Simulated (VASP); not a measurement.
# RaH2 (Fm-3m) in VASP: a series of runs

RaH2 is run at these levels: LDA; tasks: single point.

Program: VASP 6.6.1. These are calculated values, not measurements. Logs are shortened: lines on timing, memory, paths and dates and some standing lists are left out, and cuts for length are marked.

## Step 1: The cell of the first run

Symmetry: Fm-3m, No. 225, cubic system. The conventional cell has a = 6.642 Å, b = 6.642 Å, c = 6.642 Å, α = 90.00°, β = 90.00°, γ = 90.00°. Ra (site symmetry m-3m) has 8 H at 2.88 Å within 3.8 Å. H (site symmetry -43m) has 4 Ra at 2.88 Å and 6 H at 3.32 Å within 3.8 Å.

## Step 2: Single point, LDA

The input, INCAR:

```
SYSTEM = RaH2
  ALGO = Normal
  EDIFF = 1E-7
  ENCUT = 520
  ISIF = 2
  ISMEAR = 0
  LASPH = .TRUE.
  LCHARG = .TRUE.
  LELF = .TRUE.
  LREAL = .FALSE.
  LVHAR = .TRUE.
  LWAVE = .FALSE.
  NBANDS = 13
  NELM = 100
  PREC = Accurate
  SIGMA = 0.05
```

The input, KPOINTS:

```
k-points
0
G
  8 8 8
  0 0 0
```

The input, POSCAR:

```
RaH2
1.0
    0.0000000000      3.3210016574      3.3210016574
    3.3210016574      0.0000000000      3.3210016574
    3.3210016574      3.3210016574      0.0000000000
Ra H
1 2
Direct
    0.0000000000      0.0000000000      0.0000000000
    0.2500000000      0.2500000000      0.2500000000
    0.7500000000      0.7500000000      0.7500000000
```

Potentials or basis: VASP PAW LDA potentials, release 64 (Ra_sv, H).

Run with:

```bash
$ cat potpaw_LDA.64/Ra_sv/POTCAR potpaw_LDA.64/H/POTCAR > POTCAR
$ mpirun -np 1 vasp_std > vasp.out
```

OUTCAR:

```text
SYSTEM = RaH2
   EDIFF = 1E-7
   ENCUT = 520
   ISIF = 2
   ISMEAR = 0
   LASPH = .TRUE.
   LREAL = .FALSE.
   NELM = 100
   PREC = Accurate

 ion  position               nearest neighbor table
   1  0.000  0.000  0.000-
   2  0.250  0.250  0.250-
   3  0.750  0.750  0.750-

  LATTYP: Found a face centered cubic cell.
 ALAT       =     6.6420033148

  Lattice vectors:

 A1 = (   0.0000000000,   3.3210016574,   3.3210016574)
 A2 = (   3.3210016574,   0.0000000000,   3.3210016574)
 A3 = (   3.3210016574,   3.3210016574,   0.0000000000)

Analysis of symmetry for initial positions (statically):
=====================================================================
 Subroutine PRICEL returns:
 Original cell was already a primitive cell.

 Routine SETGRP: Setting up the symmetry group for a
 face centered cubic supercell.

 Subroutine GETGRP returns: Found 48 space group operations
 (whereof 48 operations were pure point group operations)
 out of a pool of 48 trial point group operations.

The static configuration has the point symmetry O_h .

Analysis of symmetry for dynamics (positions and initial velocities):
=====================================================================
 Subroutine PRICEL returns:
 Original cell was already a primitive cell.

 Routine SETGRP: Setting up the symmetry group for a
 face centered cubic supercell.

 Subroutine GETGRP returns: Found 48 space group operations
 (whereof 48 operations were pure point group operations)
 out of a pool of 48 trial point group operations.

The dynamic configuration has the point symmetry O_h .

 Subroutine INISYM returns: Found 48 space group operations
 (whereof 48 operations are pure point group operations),
 and found     1 'primitive' translations

----------------------------------------------------------------------------------------

                                     Primitive cell

  volume of cell :      73.2550

  direct lattice vectors                    reciprocal lattice vectors
     0.000000000  3.321001657  3.321001657    -0.150556986  0.150556986  0.150556986
     3.321001657  0.000000000  3.321001657     0.150556986 -0.150556986  0.150556986
     3.321001657  3.321001657  0.000000000     0.150556986  0.150556986 -0.150556986

  length of vectors
     4.696605585  4.696605585  4.696605585     0.260772349  0.260772349  0.260772349

  position of ions in fractional coordinates (direct lattice)
     0.000000000  0.000000000  0.000000000
[... 85 lines left out ...]
   NFREE  =      0    steps in history (QN), initial steepest desc. (CG)
   ISIF   =      2    stress and relaxation
   ISYM   =      2    0-nonsym 1-usesym 2-fastsym
   POTIM  = 0.5000    time-step for ionic-motion
   TEBEG  =    0.0;   TEEND  =   0.0 temperature during run
   PSTRESS=    0.0 pullay stress
   NELECT =      12.0000    total number of electrons
   NUPDOWN=      -1.0000    fix difference up-down
   EMIN   =  10.00;   EMAX   =-10.00  energy-range for DOS
   EFERMI =   0.00;   METHOD = LEGACY
   ISMEAR =     0;   SIGMA  =   0.05  broadening in eV -4-tet -1-fermi 0-gaus
   EFERMI_NEDOS =   21; number of points for ismear=-14 and -15
   IALGO  =     38    algorithm
   IMIX   =      4    mixing-type and parameters
     AMIX     =   0.40;   BMIX     =  1.00
     AMIX_MAG =   1.60;   BMIX_MAG =  1.00
  volume/ion in A,a.u.               =      24.42       164.78
  Fermi-wavevector in a.u.,A,eV,Ry     =   0.895756  1.692732 10.917015  0.802378
  Thomas-Fermi vector in A             =   2.018128
   LORBIT       =      0    0 simple, 1 ext, 2 COOP (PROOUT), +10 PAW based schemes
   GGA     = CA    functional components
   LHFCALC =     F    Hartree Fock is set to
   AEXX    =    0.0000 exact exchange contribution
   IVDW    =     0    specifies the selected vdW correction
   LEPSILON=     F    determine dielectric tensor
   LRPA    =     F    only Hartree local field effects (RPA)
 non-spin polarized calculation
 Gauss-broadening in eV      SIGMA  =   0.05
  energy-cutoff  :      520.00
  volume of cell :       73.25
 maximum number of plane-waves:      1996
   NGX = 17   NGY = 17   NGZ = 17

 number of electron      11.9999998 magnetization

 Free energy of the ion-electron system (eV)
  ---------------------------------------------------
  ext. energy  EPLUGINS =         0.00000000
  ---------------------------------------------------
  free energy    TOTEN  =        -9.74533768 eV

  energy without entropy =       -9.74533768  energy(sigma->0) =       -9.74533768

 E-fermi :   0.8631     XC(G=0):  -7.9685

 val. band max:        0.5384771830   @ k =   0.0000   0.0000   0.0000
 cond. band min:       1.7522339114   @ k =   0.5000   0.5000   0.0000
 fundamental gap:      1.2137567284
 Fermi energy:         0.8631326674

 k-point     1 :       0.0000    0.0000    0.0000
  band No.  band energies     occupation
      1     -28.0500      2.00000
      2      -9.6206      2.00000
      3      -9.6206      2.00000
      4      -9.6206      2.00000
      5      -2.8808      2.00000
      6       0.5385      2.00000
      7       4.2294      0.00000
      8       4.2294      0.00000
      9       4.2294      0.00000
     10       6.3104      0.00000
     11       6.3104      0.00000
     12       7.6224      0.00000
     13       8.1356      0.00000
[... 354 lines left out ...]
  band No.  band energies     occupation
      1     -28.0243      2.00000
      2     -10.1504      2.00000
      3      -9.8674      2.00000
      4      -9.7373      2.00000
      5      -1.0719      2.00000
      6      -0.1490      2.00000
      7       3.1684      0.00000
      8       4.6244      0.00000
      9       5.7300      0.00000
     10       7.1120      0.00000
     11       7.3624      0.00000
     12       7.6580      0.00000
     13       9.4066      0.00000

 [... further k-points ...]
[... 5 lines left out ...]
  --------------------------------------------------------------------------------------
  -------------------------------------------------------------------------------------
  Total       -1.2612074     -1.2612074     -1.2612074     -0.0000000     -0.0000000      0.0000000
  in kB      -27.5841641    -27.5841641    -27.5841641     -0.0000000     -0.0000000      0.0000000
  external PRESSURE =     -27.5841641 kB  Pullay stress =       0.0000000 kB

 VOLUME and BASIS-vectors are now :
 -----------------------------------------------------------------------------
  energy-cutoff  :      520.00
  volume of cell :       73.25
      direct lattice vectors                 reciprocal lattice vectors
     0.000000000  3.321001657  3.321001657    -0.150556986  0.150556986  0.150556986
     3.321001657  0.000000000  3.321001657     0.150556986 -0.150556986  0.150556986
     3.321001657  3.321001657  0.000000000     0.150556986  0.150556986 -0.150556986

 POSITION                                       TOTAL-FORCE (eV/Angst)
 -----------------------------------------------------------------------------------
      0.00000      0.00000      0.00000        -0.000000      0.000000     -0.000000
      1.66050      1.66050      1.66050        -0.000000     -0.000000     -0.000000
      4.98150      4.98150      4.98150         0.000000      0.000000      0.000000
 -----------------------------------------------------------------------------------
    total drift:                               -0.000000      0.000000      0.000000

  FREE ENERGIE OF THE ION-ELECTRON SYSTEM (eV)
  ---------------------------------------------------
  free  energy   TOTEN  =        -9.7453376763 eV

  energy  without entropy=       -9.7453376763  energy(sigma->0) =       -9.74533768
```

OSZICAR:

```text
N       E                     dE             d eps       ncg     rms          rms(c)
DAV:   1     0.762379595102E+02    0.76238E+02   -0.44631E+03   754   0.755E+02
DAV:   2    -0.320332287752E+01   -0.79441E+02   -0.74925E+02   930   0.174E+02
DAV:   3    -0.104631975435E+02   -0.72599E+01   -0.72356E+01  1044   0.560E+01
DAV:   4    -0.107328563500E+02   -0.26966E+00   -0.26934E+00  1122   0.136E+01
[... 10 lines left out ...]
DAV:  15    -0.974537236354E+01    0.56052E-04   -0.58818E-05  1173   0.393E-02    0.112E+00
DAV:  16    -0.974534410385E+01    0.28260E-04   -0.44938E-05  1207   0.332E-02    0.484E-01
DAV:  17    -0.974533827793E+01    0.58259E-05   -0.14528E-05  1250   0.191E-02    0.153E-01
DAV:  18    -0.974533772404E+01    0.55389E-06   -0.18812E-06  1241   0.691E-03    0.408E-02
DAV:  19    -0.974533767627E+01    0.47777E-07   -0.15867E-07   895   0.204E-03
   1 F= -.97453377E+01 E0= -.97453377E+01  d E =-.269814E-22
```

stdout:

```text
POSCAR found type information on POSCAR RaH
 POSCAR found :  2 types and       3 ions
 scaLAPACK will be used
 LDA part: xc-table for (Slater(with rela. corr.)+CA(PZ))
 , standard interpolation
 POSCAR, INCAR and KPOINTS ok, starting setup
 FFT: planning ... GRIDC
 FFT: planning ... GRID_SOFT
 FFT: planning ... GRID
 WAVECAR not read
 entering main loop
```

It took 31 s on 1 thread of AMD EPYC 9R45 (Zen 5), shared host; peak memory 0.16 GiB.

What came out:

```
Free energy            : -9.7453 eV
Pressure               : -2.8 GPa
Band gap on the k mesh : 1.21 eV (least direct gap 1.59 eV)
```

Caveat: spin-orbit coupling is left out, which moves the levels of the heavy elements.

## Step 3: Single point, LDA (22.68 Å³/atom)

This run uses another cell than the first one, of 22.68 Å³/atom.

The input, INCAR:

```
  PREC = Accurate
  ENCUT = 520
  EDIFF = 1E-6
  ISMEAR = 0
  SIGMA = 0.05
  LREAL = False
  LASPH = True
  NELM = 100
  ALGO = Normal
  ISIF = 2
  LWAVE = False
  LCHARG = False
  GGA = CA
  NBANDS = 13
```

The input, KPOINTS:

```
regular mesh
0
Gamma
  8 8 8
```

The input, POSCAR:

```
RaH2
1.0
    0.0000000000      3.2400802644      3.2400802644
    3.2400802644      0.0000000000      3.2400802644
    3.2400802644      3.2400802644      0.0000000000
Ra H
1 2
Direct
    0.0000000000      0.0000000000      0.0000000000
    0.2500000000      0.2500000000      0.2500000000
    0.7500000000      0.7500000000      0.7500000000
```

Potentials or basis: VASP PAW LDA potentials, release 64 (Ra_sv, H).

Run with:

```bash
$ cat potpaw_LDA.64/Ra_sv/POTCAR potpaw_LDA.64/H/POTCAR > POTCAR
$ mpirun -np 1 vasp_std > vasp.out
```

Run time: 32 s. Hardware: 1 thread of AMD EPYC 9R45 (Zen 5), shared host; peak memory 0.16 GiB.

It converged, with:

* Free energy: -9.8086 eV
* Pressure: -1.1 GPa
* Band gap on the k mesh: 1.16 eV (least direct gap 1.33 eV)

Levels at points of the mesh, in eV from the valence-band top:
| k point | band 2 | band 3 | band 4 | band 5 | band 6 | band 7 | band 8 | band 9 | band 10 | band 11 |
| --- | --- | --- | --- | --- | --- | --- | --- | --- | --- | --- |
| (0.00, 0.00, 0.00) | -9.91 | -9.91 | -9.91 | -3.54 | 0.00 | 3.79 | 3.79 | 3.79 | 6.05 | 6.05 |
| (0.50, 0.00, 0.00) | -10.70 | -10.00 | -10.00 | -2.27 | -0.18 | 3.78 | 3.78 | 4.68 | 6.91 | 7.50 |
| (0.50, 0.50, 0.00) | -10.69 | -10.15 | -10.15 | -1.71 | -0.18 | 1.16 | 6.65 | 6.65 | 7.66 | 7.84 |

Caveat: spin-orbit coupling is left out, which moves the levels of the heavy elements. A k mesh can miss the band edges.
